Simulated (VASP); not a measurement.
# HfO2 in VASP: relaxation of the atoms with PBEsol

Aim: the relaxation of the atoms of HfO2 with PBEsol.

All numbers are computed with VASP 6.6.1; they aren't measurements. Logs are shortened: lines on timing, memory, paths and dates and some standing lists are left out, and cuts for length are marked.

### 1 The cell of the first run

The cell holds a slab with vacuum, 9 atoms: a = 3.567 Å, b = 3.567 Å, c = 24.280 Å, α = 90.00°, β = 90.00°, γ = 120.00°.

### 2 Relaxation of the atoms, PBEsol

The input, INCAR:

```
SYSTEM = HfO2
PREC = Accurate
ENCUT = 520
EDIFF = 1E-7
ISMEAR = 0
SIGMA = 0.05
LREAL = .False.
LASPH = .True.
NELM = 100
ALGO = Normal
ISIF = 2
LWAVE = .False.
LCHARG = .False.
LDIPOL = .True.
IDIPOL = 3
DIPOL = 0.5 0.5 0.500
GGA = PS
IBRION = 2
NSW = 90
EDIFFG = -0.03
KPAR = 4
```

The input, KPOINTS:

```
regular mesh
0
Gamma
  9 9 1
  0 0 0
```

The input, POSCAR:

```
HfO2
1.0
    3.5665804208      0.0000000000      0.0000000000
   -1.7832902104      3.0887492490      0.0000000000
    0.0000000000      0.0000000000     24.2802517979
O Hf
6 3
Selective dynamics
Direct
    0.0000000000      0.0000000000      0.3500787418  F F F
    0.3333333333      0.6666666667      0.4100472451  F F F
    0.6666666667      0.3333333333      0.4700157484  F F F
    0.0000000000      0.0000000000      0.5299842516  T T T
    0.3333333333      0.6666666667      0.5899527549  T T T
    0.6666666667      0.3333333333      0.6499212582  T T T
    0.6666666667      0.3333333333      0.3800629934  F F F
    0.3333333333      0.6666666667      0.5000000000  T T T
    0.0000000000      0.0000000000      0.6199370066  T T T
```

Potentials or basis: VASP PAW PBE potentials, release 64 (O, Hf_pv).

Command:

```bash
cat potpaw_PBE.64/O/POTCAR potpaw_PBE.64/Hf_pv/POTCAR > POTCAR
mpirun -np 4 vasp_std > vasp.out
```

OUTCAR:

```text
SYSTEM = HfO2
   PREC = Accurate
   ENCUT = 520
   EDIFF = 1E-7
   ISMEAR = 0
   LREAL = .False.
   LASPH = .True.
   NELM = 100
   ISIF = 2
   GGA = PS
   IBRION = 2
   NSW = 90
   EDIFFG = -0.03

 ion  position               nearest neighbor table
   1  0.000  0.000  0.350-   7 2.18   7 2.18   7 2.18
   2  0.333  0.667  0.410-   8 2.18   7 2.18   7 2.18   7 2.18
   3  0.667  0.333  0.470-   8 2.18   8 2.18   8 2.18   7 2.18
   4  0.000  0.000  0.530-   8 2.18   8 2.18   8 2.18   9 2.18
   5  0.333  0.667  0.590-   8 2.18   9 2.18   9 2.18   9 2.18
   6  0.667  0.333  0.650-   9 2.18   9 2.18   9 2.18
   7  0.667  0.333  0.380-   1 2.18   1 2.18   1 2.18   2 2.18   2 2.18   2 2.18   3 2.18   8 3.57
                             8 3.57   8 3.57
   8  0.333  0.667  0.500-   3 2.18   4 2.18   3 2.18   5 2.18   2 2.18   4 2.18   4 2.18   3 2.18
                             7 3.57   9 3.57   7 3.57   9 3.57   9 3.57   7 3.57
   9  0.000  0.000  0.620-   6 2.18   6 2.18   6 2.18   5 2.18   5 2.18   5 2.18   4 2.18   8 3.57
                             8 3.57   8 3.57

  LATTYP: Found a hexagonal cell.
 ALAT       =     3.5665804208
 C/A-ratio  =     6.8077118509

  Lattice vectors:

 A1 = (   3.5665804208,   0.0000000000,   0.0000000000)
 A2 = (  -1.7832902104,   3.0887492490,   0.0000000000)
 A3 = (   0.0000000000,   0.0000000000,  24.2802517979)

Analysis of symmetry for initial positions (statically):
=====================================================================
 Subroutine PRICEL returns:
 Original cell was already a primitive cell.

 Routine SETGRP: Setting up the symmetry group for a
 hexagonal supercell.

 Subroutine GETGRP returns: Found 12 space group operations
 (whereof  6 operations were pure point group operations)
 out of a pool of 24 trial point group operations.

The static configuration has the point symmetry C_3v.
 The point group associated with its full space group is D_3d.

Analysis of symmetry for dynamics (positions and initial velocities):
=====================================================================
 Subroutine PRICEL returns:
 Original cell was already a primitive cell.

 Routine SETGRP: Setting up the symmetry group for a
 hexagonal supercell.

 Subroutine GETGRP returns: Found 12 space group operations
 (whereof  6 operations were pure point group operations)
 out of a pool of 24 trial point group operations.

The dynamic configuration has the point symmetry C_3v.
 The point group associated with its full space group is D_3d.

Analysis of constrained symmetry for selective dynamics:
=====================================================================
 Subroutine PRICEL returns:
 Original cell was already a primitive cell.

 Routine SETGRP: Setting up the symmetry group for a
 hexagonal supercell.

 Subroutine GETGRP returns: Found  6 space group operations
 (whereof  6 operations were pure point group operations)
 out of a pool of 24 trial point group operations.

The constrained configuration has the point symmetry C_3v.

 Subroutine INISYM returns: Found  6 space group operations
 (whereof  6 operations are pure point group operations),
 and found     1 'primitive' translations

----------------------------------------------------------------------------------------

                                     Primitive cell

  volume of cell :     267.4779

  direct lattice vectors                    reciprocal lattice vectors
     3.566580421  0.000000000  0.000000000     0.280380612  0.161877822  0.000000000
    -1.783290210  3.088749249  0.000000000     0.000000000  0.323755643  0.000000000
     0.000000000  0.000000000 24.280251798     0.000000000  0.000000000  0.041185734

  length of vectors
     3.566580421  3.566580421 24.280251798     0.323755643  0.323755643  0.041185734

  position of ions in fractional coordinates (direct lattice)
     0.000000000  0.000000000  0.350078742
[... 50 lines left out ...]
  0.111111 -0.000000  0.000000      6.000000
  0.222222 -0.000000  0.000000      6.000000
  0.333333 -0.000000  0.000000      6.000000
  0.444444 -0.000000  0.000000      6.000000
  0.111111  0.111111  0.000000      6.000000
  0.222222  0.111111  0.000000     12.000000
  0.333333  0.111111  0.000000     12.000000
  0.444444  0.111111  0.000000      6.000000
  0.222222  0.222222  0.000000      6.000000
  0.333333  0.222222  0.000000     12.000000
  0.333333  0.333333  0.000000      2.000000
   k-points           NKPTS =     12   k-points in BZ     NKDIM =     12   number of bands    NBANDS=     39
   number of dos      NEDOS =    301   number of ions     NIONS =      9
   total plane-waves  NPLWV = 150528
   dimension x,y,z NGX =    28 NGY =   28 NGZ =  192
   dimension x,y,z NGXF=    56 NGYF=   56 NGZF=  384
   ions per type =               6   3
   NGX,Y,Z   is equivalent  to a cutoff of  13.05, 13.05, 13.15 a.u.
   NGXF,Y,Z  is equivalent  to a cutoff of  26.10, 26.10, 26.29 a.u.
 SYSTEM =  HfO2
   PREC   = accura    normal or accurate (medium, high low for compatibility)
   ISTART =      0    job   : 0-new  1-cont  2-samecut
   ICHARG =      2    charge: 1-file 2-atom 10-const
   ISPIN  =      1    spin polarized calculation?
   LNONCOLLINEAR =      F non collinear calculations
   LSORBIT =      F    spin-orbit coupling
   LASPH  =      T    aspherical Exc in radial PAW
   ENCUT  =  520.0 eV  38.22 Ry    6.18 a.u.   6.63  6.63 45.15*2*pi/ulx,y,z
   NELM   =    100;   NELMIN=  2; NELMDL= -5     # of ELM steps
   EDIFF  = 0.1E-06   stopping-criterion for ELM
   LREAL  =      F    real-space projection
   EDIFFG = -.3E-01   stopping-criterion for IOM
   NSW    =     90    number of steps for IOM
   IBRION =      2    ionic relax: 0-MD 1-quasi-New 2-CG
   NFREE  =      1    steps in history (QN), initial steepest desc. (CG)
   ISIF   =      2    stress and relaxation
   ISYM   =      2    0-nonsym 1-usesym 2-fastsym
   POTIM  = 0.5000    time-step for ionic-motion
   TEBEG  =    0.0;   TEEND  =   0.0 temperature during run
   PSTRESS=    0.0 pullay stress
   NELECT =      66.0000    total number of electrons
   NUPDOWN=      -1.0000    fix difference up-down
   EMIN   =  10.00;   EMAX   =-10.00  energy-range for DOS
   EFERMI =   0.00;   METHOD = LEGACY
   ISMEAR =     0;   SIGMA  =   0.05  broadening in eV -4-tet -1-fermi 0-gaus
   EFERMI_NEDOS =   21; number of points for ismear=-14 and -15
   IALGO  =     38    algorithm
   IMIX   =      4    mixing-type and parameters
     AMIX     =   0.40;   BMIX     =  1.00
     AMIX_MAG =   1.60;   BMIX_MAG =  1.00
  volume/ion in A,a.u.               =      29.72       200.56
  Fermi-wavevector in a.u.,A,eV,Ry     =   1.026818  1.940405 14.345377  1.054355
  Thomas-Fermi vector in A             =   2.160731
   LORBIT       =      0    0 simple, 1 ext, 2 COOP (PROOUT), +10 PAW based schemes
   GGA     = PS    functional components
   LHFCALC =     F    Hartree Fock is set to
   AEXX    =    0.0000 exact exchange contribution
   IVDW    =     0    specifies the selected vdW correction
   LEPSILON=     F    determine dielectric tensor
   LRPA    =     F    only Hartree local field effects (RPA)
 conjugate gradient relaxation of ions
 non-spin polarized calculation
 Gauss-broadening in eV      SIGMA  =   0.05
  energy-cutoff  :      520.00
  volume of cell :      267.48
 maximum number of plane-waves:      7339
 NGX is ok and might be reduce to    28
   NGX = 13   NGY = 13   NGZ = 91

--------------------------------------- Ionic step        1  -------------------------------------------

 number of electron      65.9999990 magnetization

 dipolmoment           0.000000      0.000000     -0.000000 electrons x Angstroem

 Free energy of the ion-electron system (eV)
  ---------------------------------------------------
  ext. energy  EPLUGINS =         0.00000000
  ---------------------------------------------------
  free energy    TOTEN  =       -93.31706426 eV

  energy without entropy =      -93.31706426  energy(sigma->0) =      -93.31706426

------------------------ aborting loop because EDIFF is reached ----------------------------------------

 vacuum level on the upper side and lower side of the slab       (xc-potential included)        -0.108        -0.108

  FORCE on cell =-STRESS in cart. coord.  units (eV):
  Direction    XX          YY          ZZ          XY          YZ          ZX
  --------------------------------------------------------------------------------------
  -------------------------------------------------------------------------------------
  Total       -9.8390666     -9.8390666     -3.5485106      0.0000000     -0.0000000      0.0000000
  in kB      -58.9354526    -58.9354526    -21.2553777      0.0000000     -0.0000000      0.0000000
  external PRESSURE =     -46.3754276 kB  Pullay stress =       0.0000000 kB
[... 110 lines left out ...]
  FREE ENERGIE OF THE ION-ELECTRON SYSTEM (eV)
  ---------------------------------------------------
  free  energy   TOTEN  =       -93.3474048498 eV

  energy  without entropy=      -93.3474048498  energy(sigma->0) =      -93.34740485

[... ionic steps 4 to 12 ...]

--------------------------------------- Ionic step       13  -------------------------------------------

 number of electron      65.9999997 magnetization

------------------------ aborting loop because EDIFF is reached ----------------------------------------
[... 81 lines left out ...]
--------------------------------------- Ionic step       15  -------------------------------------------

 number of electron      65.9999996 magnetization

 dipolmoment           0.000000      0.000000      0.034041 electrons x Angstroem

 Free energy of the ion-electron system (eV)
  ---------------------------------------------------
  ext. energy  EPLUGINS =         0.00000000
  ---------------------------------------------------
  free energy    TOTEN  =       -93.36725888 eV

  energy without entropy =      -93.36725888  energy(sigma->0) =      -93.36725888

 E-fermi :  -2.5661     XC(G=0):  -4.9675

 val. band max:       -2.8236230085   @ k =   0.4444  -0.0000   0.0000
 cond. band min:       1.3386613900   @ k =   0.0000   0.0000   0.0000
 fundamental gap:      4.1622843985
 Fermi energy:        -2.5660781435

 k-point     1 :       0.0000    0.0000    0.0000
  band No.  band energies     occupation
      1     -32.7559      2.00000
      2     -32.5441      2.00000
      3     -32.3336      2.00000
      4     -32.3336      2.00000
      5     -32.2810      2.00000
      6     -32.2667      2.00000
[... 493 lines left out ...]
     38       2.6500      0.00000
     39       2.6569      0.00000

------------------------ aborting loop because EDIFF is reached ----------------------------------------

 vacuum level on the upper side and lower side of the slab       (xc-potential included)         0.195        -0.374

  FORCE on cell =-STRESS in cart. coord.  units (eV):
  Direction    XX          YY          ZZ          XY          YZ          ZX
  --------------------------------------------------------------------------------------
  -------------------------------------------------------------------------------------
  Total       -8.9661101     -8.9661101     -1.1579885      0.0000000      0.0000000      0.0000000
  in kB      -53.7064925    -53.7064925     -6.9362856      0.0000000      0.0000000      0.0000000
  external PRESSURE =     -38.1164235 kB  Pullay stress =       0.0000000 kB
[... 24 lines left out ...]
  FREE ENERGIE OF THE ION-ELECTRON SYSTEM (eV)
  ---------------------------------------------------
  free  energy   TOTEN  =       -93.3672588820 eV

  energy  without entropy=      -93.3672588820  energy(sigma->0) =      -93.36725888

 reached required accuracy - stopping structural energy minimisation

 vacuum level on the upper side and lower side of the slab         4.134         3.573
```

Wall time 19 min (4 MPI ranks of Oxide Virtual Turin-like, shared host); peak memory 0.46 GiB.

What came out:

| Quantity | Value |
| --- | --- |
| Free energy | -93.3673 eV |
| Energy gained by relaxing | 5.6 meV/atom |
| Ionic steps | 15 |
| Band gap on the k mesh | 4.16 eV (least direct gap 4.22 eV) |

The path:
```tsv
step	energy change (eV)	largest force on free atoms (eV/Å)	pressure (GPa)
1	0.0000	1.1075	-4.64
2	-0.0240	0.6607	-4.50
3	-0.0303	0.5305	-4.56
4	-0.0375	0.2774	-4.52
5	-0.0375	0.2697	-4.53
6	-0.0404	0.1407	-4.47
7	-0.0405	0.1760	-4.45
8	-0.0435	0.1339	-4.35
9	-0.0491	0.0740	-4.03
10	-0.0440	0.2430	-3.38
11	-0.0498	0.0587	-3.86
12	-0.0502	0.0367	-3.81
13	-0.0502	0.0358	-3.81
14	-0.0501	0.0603	-3.81
15	-0.0502	0.0046	-3.81
```

Final structure:
```xyz
9
Lattice="3.5666 0.0000 0.0000 -1.7833 3.0887 0.0000 0.0000 0.0000 24.2803" Properties=species:S:1:pos:R:3 pbc="T T T"
O     0.0000    0.0000    8.5000
O     0.0000    2.0592    9.9560
O     1.7833    1.0296   11.4121
O     0.0000    0.0000   12.8437
O     0.0000    2.0592   14.2406
O     1.7833    1.0296   15.7279
Hf    1.7833    1.0296    9.2280
Hf    0.0000    2.0592   12.1177
Hf    0.0000    0.0000   14.9552
```

Caveat: the PAW data sets were made with another functional, which shifts forces and pressure a little; spin-orbit coupling is left out, which moves the levels of the heavy elements.
